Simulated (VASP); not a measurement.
Input of a VASP 6.6.1 run:

File INCAR:

```
ALGO = Normal ; EDIFF = 1E-6
ENCUT = 520 ; GGA = CA
ISIF = 2 ; ISMEAR = -1
LASPH = True ; LCHARG = False
LREAL = False ; LWAVE = False
NBANDS = 22 ; NELM = 80
PREC = Accurate ; SIGMA = 0.1
```

File KPOINTS:

```
k-points
0
Gamma
  5 5 6
```

File POSCAR:

```
NaHg2
1.0
    5.1169600000     -0.0200900000      0.0004200000
   -2.5758700000      4.3872100000      0.0582800000
    0.0002700000      0.0433800000      3.2513700000
Na Hg
1 2
Direct
    0.0033700000      0.9950500000      0.0701500000
    0.3372210196      0.6538409755      0.4469176499
    0.6251900000      0.3019400000      0.4845300000
```

Potentials or basis: VASP PAW LDA potentials, release 64 (Na_pv, Hg).

Launch:

```console
$ cat potpaw_LDA.64/Na_pv/POTCAR potpaw_LDA.64/Hg/POTCAR > POTCAR
$ mpirun -np 1 vasp_std > vasp.out
```

What does it give for the pressure?

-2.3 GPa.

Estimate the largest force.

0.562 eV/Å.

Stress tensor (GPa, compression positive):
```
-2.22 -0.63  0.19
-0.63 -1.37 -0.07
 0.19 -0.07 -3.42
```

The LDA single point behind this (3 atoms in its input) took 27 s (wall time) on one MPI rank of Intel Xeon 6975P-C (Granite Rapids). The host was shared with other jobs, which can slow a run.
